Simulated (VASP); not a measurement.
# TiTe2 (P6_3/mmc) in VASP: single point with PBE

Aim: the single point of TiTe2 with PBE.

Everything below comes from runs of VASP 6.6.1. Logs are shortened: lines on timing, memory, paths and dates and some standing lists are left out, and cuts for length are marked.

### Step 1. The cell of the first run

It takes space group P6_3/mmc (No. 194, hexagonal). Conventional cell: a = 5.237 Å, b = 5.237 Å, c = 6.107 Å, α = 90.00°, β = 90.00°, γ = 120.00°. Within 4.0 Å of Ti (site symmetry -6m2) lie 11 Te at 3.02 to 3.39 Å. Within 4.0 Å of Te (site symmetry -3m) lie 8 Te at 3.05 to 3.39 Å and 6 Ti at 3.39 Å. Te (site symmetry -6m2) has 5 Ti at 3.02 to 3.05 Å and 6 Te at 3.39 Å within 4.0 Å.

The cell was generated, and may not be a known phase.

### Step 2. Single point, PBE, collinear spin

Contents of INCAR:

```
ALGO = Normal
EDIFF = 1E-7
ENCUT = 520
GGA = PE
ISIF = 2
ISMEAR = 0
ISPIN = 2
KPAR = 4
LASPH = T
LCHARG = F
LMAXMIX = 4
LORBIT = 11
LREAL = F
LWAVE = F
MAGMOM = 1.05 1.05 0 0 0 0
NBANDS = 37
NELM = 150
PREC = Accurate
SIGMA = 0.1
```

Contents of KPOINTS:

```
k-points
0
Gamma
  12 12 6
```

Contents of POSCAR:

```
TiTe2
1.0
    5.2373401298      0.0000000000      0.0000000000
   -2.6186700649      4.5356696006      0.0000000000
    0.0000000000      0.0000000000      6.1066679951
Ti Te
2 4
Direct
    0.3333333333      0.6666666667      0.2500000000
    0.6666666667      0.3333333333      0.7500000000
    0.0000000000      0.0000000000      0.0000000000
    0.0000000000      0.0000000000      0.5000000000
    0.3333333333      0.6666666667      0.7500000000
    0.6666666667      0.3333333333      0.2500000000
```

Potentials or basis: VASP PAW PBE potentials, release 64 (Ti_sv, Te).

Run with:

```console
$ cat potpaw_PBE.64/Ti_sv/POTCAR potpaw_PBE.64/Te/POTCAR > POTCAR
$ mpirun -np 4 vasp_std > vasp.out
```

OUTCAR:

```text
EDIFF = 1E-7
   ENCUT = 520
   GGA = PE
   ISIF = 2
   ISMEAR = 0
   ISPIN = 2
   LASPH = T
   LORBIT = 11
   LREAL = F
   NELM = 150
   PREC = Accurate

 ion  position               nearest neighbor table
   1  0.333  0.667  0.250-   6 3.02   6 3.02   6 3.02   5 3.05   5 3.05
   2  0.667  0.333  0.750-   5 3.02   5 3.02   5 3.02   6 3.05   6 3.05
   3  0.000  0.000  0.000-   4 3.05   4 3.05   6 3.39   5 3.39   5 3.39   6 3.39   6 3.39   5 3.39

   4  0.000  0.000  0.500-   3 3.05   3 3.05   6 3.39   5 3.39   5 3.39   6 3.39   6 3.39   5 3.39

   5  0.333  0.667  0.750-   2 3.02   2 3.02   2 3.02   1 3.05   1 3.05   3 3.39   4 3.39   4 3.39
                             3 3.39   4 3.39   3 3.39
   6  0.667  0.333  0.250-   1 3.02   1 3.02   1 3.02   2 3.05   2 3.05   3 3.39   4 3.39   3 3.39
                             4 3.39   3 3.39   4 3.39

  LATTYP: Found a hexagonal cell.
 ALAT       =     5.2373401298
 C/A-ratio  =     1.1659865206

  Lattice vectors:

 A1 = (   5.2373401298,   0.0000000000,   0.0000000000)
 A2 = (  -2.6186700649,   4.5356696006,   0.0000000000)
 A3 = (   0.0000000000,   0.0000000000,   6.1066679951)

Analysis of symmetry for initial positions (statically):
=====================================================================
 Subroutine PRICEL returns:
 Original cell was already a primitive cell.

 Routine SETGRP: Setting up the symmetry group for a
 hexagonal supercell.

 Subroutine GETGRP returns: Found 24 space group operations
 (whereof 12 operations were pure point group operations)
 out of a pool of 24 trial point group operations.

The static configuration has the point symmetry D_3d.
 The point group associated with its full space group is D_6h.

Analysis of symmetry for dynamics (positions and initial velocities):
=====================================================================
 Subroutine PRICEL returns:
 Original cell was already a primitive cell.

 Routine SETGRP: Setting up the symmetry group for a
 hexagonal supercell.

 Subroutine GETGRP returns: Found 24 space group operations
 (whereof 12 operations were pure point group operations)
 out of a pool of 24 trial point group operations.

The dynamic configuration has the point symmetry D_3d.
 The point group associated with its full space group is D_6h.

Analysis of structural, dynamic, and magnetic symmetry:
[... 150 lines left out ...]
   LRPA    =     F    only Hartree local field effects (RPA)
 spin polarized calculation
 Gauss-broadening in eV      SIGMA  =   0.10
  energy-cutoff  :      520.00
  volume of cell :      145.06
 maximum number of plane-waves:      3934
 NGX is ok and might be reduce to    40

 number of electron      48.0000001 magnetization       1.8379819

 Free energy of the ion-electron system (eV)
  ---------------------------------------------------
  ext. energy  EPLUGINS =         0.00000000
  ---------------------------------------------------
  free energy    TOTEN  =       -28.35740290 eV

  energy without entropy =      -28.30462642  energy(sigma->0) =      -28.33101466

 E-fermi :   8.8191     XC(G=0): -10.5003

 val. band max:        8.8138636918   @ k =   0.3333   0.1667   0.1667
 cond. band min:       8.8223896610   @ k =   0.1667  -0.0000   0.3333
 fundamental gap:      0.0085259693
 Fermi energy:         8.8190990938

 spin component 1

 k-point     1 :       0.0000    0.0000    0.0000
  band No.  band energies     occupation
      1     -49.2117      1.00000
      2     -49.2111      1.00000
      3     -25.5498      1.00000
      4     -25.5425      1.00000
      5     -25.4429      1.00000
      6     -25.4429      1.00000
[... 925 lines left out ...]
     35      11.2956      0.00000
     36      13.5033      0.00000

 [... further k-points ...]

 spin component 2

 k-point     1 :       0.0000    0.0000    0.0000
  band No.  band energies     occupation
      1     -48.3362      1.00000
      2     -48.3357      1.00000
      3     -24.6160      1.00000
      4     -24.6160      1.00000
      5     -24.6130      1.00000
      6     -24.6130      1.00000
[... 925 lines left out ...]
     35      11.6093      0.00000
     36      13.7793      0.00000

 [... further k-points ...]

 [bands above 36 left out]

------------------------ aborting loop because EDIFF is reached ----------------------------------------

  FORCE on cell =-STRESS in cart. coord.  units (eV):
  Direction    XX          YY          ZZ          XY          YZ          ZX
  --------------------------------------------------------------------------------------
  -------------------------------------------------------------------------------------
  Total        0.0544981      0.0544981      0.0211926      0.0000000      0.0000000      0.0000000
  in kB        0.6019150      0.6019150      0.2340656      0.0000000      0.0000000      0.0000000
  external PRESSURE =       0.4792985 kB  Pullay stress =       0.0000000 kB

 VOLUME and BASIS-vectors are now :
 -----------------------------------------------------------------------------
  energy-cutoff  :      520.00
  volume of cell :      145.06
      direct lattice vectors                 reciprocal lattice vectors
     5.237340130  0.000000000  0.000000000     0.190936616  0.110237307  0.000000000
    -2.618670065  4.535669601  0.000000000     0.000000000  0.220474613  0.000000000
     0.000000000  0.000000000  6.106667995     0.000000000  0.000000000  0.163755423

 POSITION                                       TOTAL-FORCE (eV/Angst)
 -----------------------------------------------------------------------------------
     -0.00000      3.02378      1.52667        -0.000000      0.000000      0.000000
      2.61867      1.51189      4.58000         0.000000     -0.000000      0.000000
      0.00000      0.00000      0.00000         0.000000      0.000000      0.000000
      0.00000      0.00000      3.05333         0.000000      0.000000      0.000000
     -0.00000      3.02378      4.58000        -0.000000      0.000000      0.000000
      2.61867      1.51189      1.52667         0.000000      0.000000      0.000000
 -----------------------------------------------------------------------------------
    total drift:                               -0.000000      0.000000     -0.000000

  FREE ENERGIE OF THE ION-ELECTRON SYSTEM (eV)
  ---------------------------------------------------
  free  energy   TOTEN  =       -28.3574029029 eV

  energy  without entropy=      -28.3046264222  energy(sigma->0) =      -28.33101466

 total charge

# of ion       s       p       d       tot
------------------------------------------
    1        2.124   6.029   1.897  10.050
    2        2.124   6.029   1.897  10.050
    3        1.436   1.830   0.061   3.328
    4        1.436   1.830   0.061   3.328
    5        1.385   1.954   0.057   3.396
    6        1.385   1.954   0.057   3.396
--------------------------------------------------
tot          9.891  19.625   4.030  33.546

 magnetization (x)

# of ion       s       p       d       tot
------------------------------------------
    1        0.016   0.007   0.864   0.887
    2        0.016   0.007   0.864   0.887
    3       -0.001  -0.085   0.004  -0.082
    4       -0.001  -0.085   0.004  -0.082
    5       -0.004  -0.065   0.005  -0.064
    6       -0.004  -0.065   0.005  -0.064
--------------------------------------------------
tot          0.023  -0.288   1.745   1.481
```

OSZICAR:

```text
N       E                     dE             d eps       ncg     rms          rms(c)
DAV:   1     0.454714533930E+03    0.45471E+03   -0.20588E+04 11288   0.123E+03
DAV:   2     0.239732676591E+02   -0.43074E+03   -0.41196E+03 11711   0.355E+02
DAV:   3    -0.279379417325E+02   -0.51911E+02   -0.49197E+02 17479   0.107E+02
[... 11 lines left out ...]
DAV:  15    -0.283573868549E+02    0.50506E-03   -0.64248E-04 14682   0.164E-01    0.962E-02
DAV:  16    -0.283573965720E+02   -0.97170E-05   -0.12496E-04 15435   0.513E-02    0.488E-02
DAV:  17    -0.283573989387E+02   -0.23668E-05   -0.45542E-06 13811   0.116E-02    0.403E-02
DAV:  18    -0.283574016942E+02   -0.27555E-05   -0.33804E-06 13604   0.103E-02    0.297E-02
DAV:  19    -0.283574029277E+02   -0.12334E-05   -0.10699E-06 13701   0.573E-03    0.180E-02
DAV:  20    -0.283574029029E+02    0.24828E-07   -0.19318E-07 10809   0.309E-03
   1 F= -.28357403E+02 E0= -.28331015E+02  d E =-.527765E-01  mag=     1.8377
```

stdout:

```text
POSCAR found type information on POSCAR TiTe
 POSCAR found :  2 types and       6 ions
 scaLAPACK will be used
 LDA part: xc-table for (Slater+PW92), standard interpolation
 POSCAR, INCAR and KPOINTS ok, starting setup
 FFT: planning ... GRIDC
 FFT: planning ... GRID_SOFT
 FFT: planning ... GRID
 WAVECAR not read
 entering main loop
```

Run time: 5.7 min. Hardware: 4 MPI ranks of Oxide Virtual Turin-like, shared host; peak memory 0.7 GiB.

Results:

```
Free energy                                           : -28.3574 eV
Pressure                                              : 0.0 GPa
Net moment                                            : 1.84 μB per cell
Site moments                                          : Ti +0.89; Te -0.08, -0.06 (each value once) μB
Valence electrons inside the program's atomic spheres : Ti 10.05; Te 3.33, 3.40 (each value once)
```

Levels at points of the mesh, in eV from the Fermi level:
Spin up:
```tsv
k point	band 22	band 23	band 24	band 25	band 26	band 27	band 28	band 29
(0.00, 0.00, 0.00)	-0.94	-0.94	-0.80	-0.80	-0.20	0.43	0.43	0.64
(0.50, 0.00, 0.00)	-0.13	0.02	0.09	0.11	0.13	0.18	0.21	0.41
(0.00, 0.00, 0.50)	-1.84	-1.73	-1.73	-0.18	-0.18	-0.18	-0.18	1.19
(0.50, 0.00, 0.50)	-1.27	-0.53	-0.53	0.05	0.05	0.21	0.21	0.69
```
Spin down:
```csv
k point,band 21,band 22,band 23,band 24,band 25,band 26
"(0.00, 0.00, 0.00)",-1.73,-0.74,-0.74,-0.10,-0.10,0.34
"(0.50, 0.00, 0.00)",-1.10,-0.02,0.62,0.68,0.71,0.97
"(0.00, 0.00, 0.50)",-1.79,-1.79,-1.68,-1.68,0.74,0.74
"(0.50, 0.00, 0.50)",-0.98,-0.98,-0.48,-0.48,0.98,0.98
```

Caveat: spin-orbit coupling is left out, which moves the levels of the heavy elements.
